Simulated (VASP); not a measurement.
Ta2Se: electric field gradients with LDA

Ta2Se:

```
CELL_PARAMETERS angstrom
3.37500 0.00000 0.00000
0.00000 3.37500 0.00000
0.00000 0.00000 9.83200
ATOMIC_POSITIONS crystal
Ta 0.50000 0.00000 0.75530
Ta 0.00000 0.50000 0.24470
Ta 0.50000 0.00000 0.07760
Ta 0.00000 0.50000 0.92240
Se 0.50000 0.00000 0.36650
Se 0.00000 0.50000 0.63350
```

| Item | Value |
| --- | --- |
| Program | VASP 6.6.1 |
| Task | electric field gradients |
| Functional | LDA |
| Potentials or basis | VASP PAW LDA potentials, release 64 (Ta_pv, Se) |
| Cutoff | 400 eV |
| k mesh | 8 × 8 × 3 |
| Occupations | fermi-dirac, width 0.1 eV |
| Spin | no spin polarisation |
| Dipole correction | no |
| Further INCAR settings | ALGO = Normal; EDIFF = 1e-08; NBANDS = 37 |

```json
{
  "Pressure": "-6.0 GPa",
  "Largest force": "0.253 eV/Å",
  "Band gap on the k mesh": "zero (bands 28 and 29 overlap by 0.16 eV)",
  "Largest electric field gradient by atom": "Ta +44.5, +154.7 (each value once); Se +64.4 V/Å²"
}
```

Forces on the atoms (eV/Å):
```
Ta   0.000  0.000  0.250
Ta   0.000  0.000 -0.250
Ta   0.000  0.000 -0.149
Ta   0.000  0.000  0.149
Se   0.000  0.000 -0.253
Se   0.000  0.000  0.253
```

Stress tensor (GPa, compression positive):
```
-6.26  0.00  0.00
 0.00 -6.26  0.00
 0.00  0.00 -5.44
```

Levels at points of the mesh, in eV from the Fermi level:
```tsv
k point	band 26	band 27	band 28	band 29	band 30	band 31
(0.00, 0.00, 0.00)	-0.14	0.17	0.17	0.42	0.42	0.67
(0.50, 0.00, 0.00)	-1.37	-1.10	-1.10	0.60	0.60	1.26
(0.50, 0.50, 0.00)	-1.88	-0.27	-0.27	1.33	1.33	2.74
```

Electric field gradients, principal values (V/Å²):
```csv
atom,least,middle,greatest (by size)
1 Ta,-22.248,-22.248,44.495
2 Ta,-22.248,-22.248,44.495
3 Ta,-77.356,-77.356,154.712
4 Ta,-77.356,-77.356,154.712
5 Se,-32.218,-32.218,64.437
6 Se,-32.218,-32.218,64.437
```

Run time: 73 s on 1 thread of Intel Xeon 8481C, on a shared host, peak memory 0.2 GiB.

Caveat: the cell stands under tension; without QUAD_EFG the Cq values of the log hold for a quadrupole moment of 1 mb, not for the nuclei; spin-orbit coupling is left out, which moves the levels of the heavy elements.
